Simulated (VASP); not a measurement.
BaTi2Bi2O:

```
Ba Ti Bi O
1.0
     4.11531    0.00000    0.00000
     0.00000    4.11531    0.00000
     0.00000    0.00000    8.70728
Ba Ti Bi O
1 2 2 1
Direct
  0.50000 0.50000 0.50000
  0.00000 0.50000 0.00000
  0.50000 0.00000 0.00000
  0.00000 0.00000 0.24756
  0.00000 0.00000 0.75244
  0.50000 0.50000 0.00000
```

- Program: VASP 6.6.1
- Task: relaxation of cell and atoms
- Functional: r2SCAN
- Potentials or basis: VASP PAW PBE potentials, release 64 (Ba_sv, Ti_sv, Bi_d, O)
- Cutoff: 600 eV
- k mesh: 10 × 10 × 6
- Occupations: gaussian, width 0.1 eV
- Spin: collinear spin
- Starting moments: [0.0, 0.4, 0.4, 0.0, 0.0, 0.0] μB

At the start: pressure -1.3 GPa; volume 24.58 Å³/atom.

Q: Where does the relaxation end?

A: Over 8 steps the energy falls by 3.4 meV/atom and the volume is 24.13 Å³/atom (-1.8 %); space group P4/mmm (No. 123, to 0.1 Å) before and after; moment 0.00 μB per cell.

The path:
| step | energy change (eV) | largest force (eV/Å) | pressure (GPa) | volume (Å³) |
| --- | --- | --- | --- | --- |
| 1 | 0.0000 | 0.2318 | -1.26 | 147.46 |
| 2 | -0.0128 | 0.0717 | 0.99 | 143.37 |
| 3 | -0.0160 | 0.0256 | 0.27 | 144.61 |
| 4 | -0.0197 | 0.0276 | 0.06 | 144.88 |
| 5 | -0.0201 | 0.0480 | 0.00 | 144.98 |
| 6 | -0.0201 | 0.0507 | -0.02 | 145.00 |
| 7 | -0.0203 | 0.0323 | -0.03 | 144.93 |
| 8 | -0.0205 | 0.0015 | -0.03 | 144.81 |

Final structure:
```
Ba Ti Bi O
1.0
     4.11928    0.00000    0.00000
     0.00000    4.11928    0.00000
     0.00000    0.00000    8.53406
Ba Ti Bi O
1 2 2 1
Direct
  0.50000 0.50000 0.50000
  0.00000 0.50000 0.00000
  0.50000 0.00000 0.00000
  0.00000 0.00000 0.24707
  0.00000 0.00000 0.75293
  0.50000 0.50000 0.00000
```

Caveat: the PAW data sets were made with another functional, which shifts forces and pressure a little.

Time and hardware: the r2SCAN cell relaxation behind this (6 atoms in its input) took 73 min (wall time) on 8 MPI ranks of AMD EPYC 9R14 (Zen 4). The command was `mpirun -np 8 vasp_std > vasp.out`. The host was shared, so the time is rough.
